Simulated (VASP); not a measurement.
# Pd (P6_3/mmc) in VASP: single point with PBEsol

Aim: the single point of Pd with PBEsol.

Program: VASP 6.6.1. These are calculated values, not measurements. Logs are shortened: lines on timing, memory, paths and dates and some standing lists are left out, and cuts for length are marked.

### 1 The cell of the first run

Symmetry: P6_3/mmc, No. 194, hexagonal system. The conventional cell has a = 2.416 Å, b = 2.416 Å, c = 4.024 Å, α = 90.00°, β = 90.00°, γ = 120.00°. Pd (site symmetry -6m2) has 12 Pd at 2.42 to 2.45 Å within 3.2 Å.

This isn't the form of Pd at room conditions, which is fcc.

### 2 Single point, PBEsol

INCAR reads:

```
SYSTEM = Pd
  PREC = Accurate
  ENCUT = 500
  EDIFF = 1E-6
  ISMEAR = -1
  SIGMA = 0.05
  LREAL = .False.
  LASPH = .True.
  NELM = 120
  ALGO = Normal
  ISIF = 2
  LWAVE = .False.
  LCHARG = .False.
  GGA = PS
  NBANDS = 17
  GGA_COMPAT = .False.
```

KPOINTS reads:

```
Automatic mesh
0
Gamma
  18 18 10
  0 0 0
```

POSCAR reads:

```
Pd
1.0
    2.4159782253      0.0000000000      0.0000000000
   -1.2079891126      2.0922985181      0.0000000000
    0.0000000000      0.0000000000      4.0244764453
Pd
2
Direct
    0.3333333333      0.6666666667      0.2500000000
    0.6666666667      0.3333333333      0.7500000000
```

Potentials or basis: VASP PAW PBE potentials, release 64 (Pd).

Started as:

```
> cat potpaw_PBE.64/Pd/POTCAR > POTCAR
> mpirun -np 1 vasp_std > vasp.out
```

OUTCAR:

```text
SYSTEM = Pd
   PREC = Accurate
   ENCUT = 500
   EDIFF = 1E-6
   ISMEAR = -1
   LREAL = .False.
   LASPH = .True.
   NELM = 120
   ISIF = 2
   GGA = PS

 ion  position               nearest neighbor table
   1  0.333  0.667  0.250-   2 2.45   2 2.45   2 2.45   2 2.45   2 2.45   2 2.45   2 3.44   2 3.44
                             2 3.44   2 3.44   2 3.44   2 3.44
   2  0.667  0.333  0.750-   1 2.45   1 2.45   1 2.45   1 2.45   1 2.45   1 2.45   1 3.44   1 3.44
                             1 3.44   1 3.44   1 3.44   1 3.44

  LATTYP: Found a hexagonal cell.
 ALAT       =     2.4159782253
 C/A-ratio  =     1.6657751312

  Lattice vectors:

 A1 = (   2.4159782253,   0.0000000000,   0.0000000000)
 A2 = (  -1.2079891126,   2.0922985181,   0.0000000000)
 A3 = (   0.0000000000,   0.0000000000,   4.0244764453)

Analysis of symmetry for initial positions (statically):
=====================================================================
 Subroutine PRICEL returns:
 Original cell was already a primitive cell.

 Routine SETGRP: Setting up the symmetry group for a
 hexagonal supercell.

 Subroutine GETGRP returns: Found 24 space group operations
 (whereof 12 operations were pure point group operations)
 out of a pool of 24 trial point group operations.

The static configuration has the point symmetry D_3d.
 The point group associated with its full space group is D_6h.

Analysis of symmetry for dynamics (positions and initial velocities):
=====================================================================
 Subroutine PRICEL returns:
 Original cell was already a primitive cell.

 Routine SETGRP: Setting up the symmetry group for a
 hexagonal supercell.

 Subroutine GETGRP returns: Found 24 space group operations
 (whereof 12 operations were pure point group operations)
 out of a pool of 24 trial point group operations.

The dynamic configuration has the point symmetry D_3d.
 The point group associated with its full space group is D_6h.

 Subroutine INISYM returns: Found 24 space group operations
 (whereof 12 operations are pure point group operations),
 and found     1 'primitive' translations

----------------------------------------------------------------------------------------

                                     Primitive cell

  volume of cell :      20.3435

  direct lattice vectors                    reciprocal lattice vectors
     2.415978225  0.000000000  0.000000000     0.413911015  0.238971636  0.000000000
    -1.207989113  2.092298518  0.000000000     0.000000000  0.477943272  0.000000000
     0.000000000  0.000000000  4.024476445     0.000000000  0.000000000  0.248479526

[... 84 lines left out ...]
   LREAL  =      F    real-space projection
   EDIFFG = 0.1E-04   stopping-criterion for IOM
   NSW    =      0    number of steps for IOM
   IBRION =     -1    ionic relax: 0-MD 1-quasi-New 2-CG
   NFREE  =      0    steps in history (QN), initial steepest desc. (CG)
   ISIF   =      2    stress and relaxation
   ISYM   =      2    0-nonsym 1-usesym 2-fastsym
   POTIM  = 0.5000    time-step for ionic-motion
   TEBEG  =    0.0;   TEEND  =   0.0 temperature during run
   PSTRESS=    0.0 pullay stress
   NELECT =      20.0000    total number of electrons
   NUPDOWN=      -1.0000    fix difference up-down
   EMIN   =  10.00;   EMAX   =-10.00  energy-range for DOS
   EFERMI =   0.00;   METHOD = LEGACY
   ISMEAR =    -1;   SIGMA  =   0.05  broadening in eV -4-tet -1-fermi 0-gaus
   EFERMI_NEDOS =   21; number of points for ismear=-14 and -15
   IALGO  =     38    algorithm
   IMIX   =      4    mixing-type and parameters
     AMIX     =   0.40;   BMIX     =  1.00
     AMIX_MAG =   1.60;   BMIX_MAG =  1.00
  volume/ion in A,a.u.               =      10.17        68.64
  Fermi-wavevector in a.u.,A,eV,Ry     =   1.627832  3.076156 36.053204  2.649836
  Thomas-Fermi vector in A             =   2.720562
   LORBIT       =      0    0 simple, 1 ext, 2 COOP (PROOUT), +10 PAW based schemes
   GGA     = PS    functional components
   LHFCALC =     F    Hartree Fock is set to
   AEXX    =    0.0000 exact exchange contribution
   IVDW    =     0    specifies the selected vdW correction
   LEPSILON=     F    determine dielectric tensor
   LRPA    =     F    only Hartree local field effects (RPA)
 non-spin polarized calculation
  energy-cutoff  :      500.00
  volume of cell :       20.34
 maximum number of plane-waves:       549
 NGX is ok and might be reduce to    18

 number of electron      20.0000004 magnetization

 Free energy of the ion-electron system (eV)
  ---------------------------------------------------
  ext. energy  EPLUGINS =         0.00000000
  ---------------------------------------------------
  free energy    TOTEN  =        -8.23948052 eV

  energy without entropy =       -8.21570477  energy(sigma->0) =       -8.22759265

 E-fermi :  17.4732     XC(G=0): -15.8095

 val. band max:       17.4702072840   @ k =   0.5000   0.0000   0.4000
 cond. band min:      17.4855073607   @ k =   0.2222   0.2222   0.2000
 fundamental gap:      0.0153000767
 Fermi energy:        17.4732499205

 k-point     1 :       0.0000    0.0000    0.0000
  band No.  band energies     occupation
      1       6.9163      2.00000
      2       8.3771      2.00000
      3      12.0625      2.00000
      4      12.4197      2.00000
      5      12.4197      2.00000
      6      13.1004      2.00000
[... 457 lines left out ...]
      4      12.2059      2.00000
      5      12.8634      2.00000
      6      13.2578      2.00000
[... 9 lines left out ...]
     16      33.5214      0.00000
     17      35.6363      0.00000

 [... further k-points ...]

------------------------ aborting loop because EDIFF is reached ----------------------------------------

  FORCE on cell =-STRESS in cart. coord.  units (eV):
  Direction    XX          YY          ZZ          XY          YZ          ZX
  --------------------------------------------------------------------------------------
  -------------------------------------------------------------------------------------
  Total       24.1414710     24.1414710     24.1607658      0.0000000      0.0000000      0.0000000
  in kB     1901.2895399   1901.2895399   1902.8091254      0.0000000      0.0000000      0.0000000
  external PRESSURE =    1901.7960684 kB  Pullay stress =       0.0000000 kB

 VOLUME and BASIS-vectors are now :
 -----------------------------------------------------------------------------
  energy-cutoff  :      500.00
  volume of cell :       20.34
      direct lattice vectors                 reciprocal lattice vectors
     2.415978225  0.000000000  0.000000000     0.413911015  0.238971636  0.000000000
    -1.207989113  2.092298518  0.000000000     0.000000000  0.477943272  0.000000000
     0.000000000  0.000000000  4.024476445     0.000000000  0.000000000  0.248479526

 POSITION                                       TOTAL-FORCE (eV/Angst)
 -----------------------------------------------------------------------------------
     -0.00000      1.39487      1.00612         0.000000      0.000000      0.000000
      1.20799      0.69743      3.01836        -0.000000      0.000000      0.000000
 -----------------------------------------------------------------------------------
    total drift:                               -0.000000      0.000000     -0.000000

  FREE ENERGIE OF THE ION-ELECTRON SYSTEM (eV)
  ---------------------------------------------------
  free  energy   TOTEN  =        -8.2394805237 eV

  energy  without entropy=       -8.2157047703  energy(sigma->0) =       -8.22759265
```

It took 46 s on 1 thread of Intel Xeon 8259CL, shared host; peak memory 0.18 GiB.

What came out:

```
Free energy            : -8.2395 eV
Pressure               : 190.2 GPa
Band gap on the k mesh : zero (bands 10 and 11 overlap by 1.75 eV)
```

Stress tensor (GPa, compression positive):
```
190.13   0.00   0.00
  0.00 190.13   0.00
  0.00   0.00 190.28
```

Caveat: the cell stands under pressure; the PAW data sets were made with another functional, which shifts forces and pressure a little.
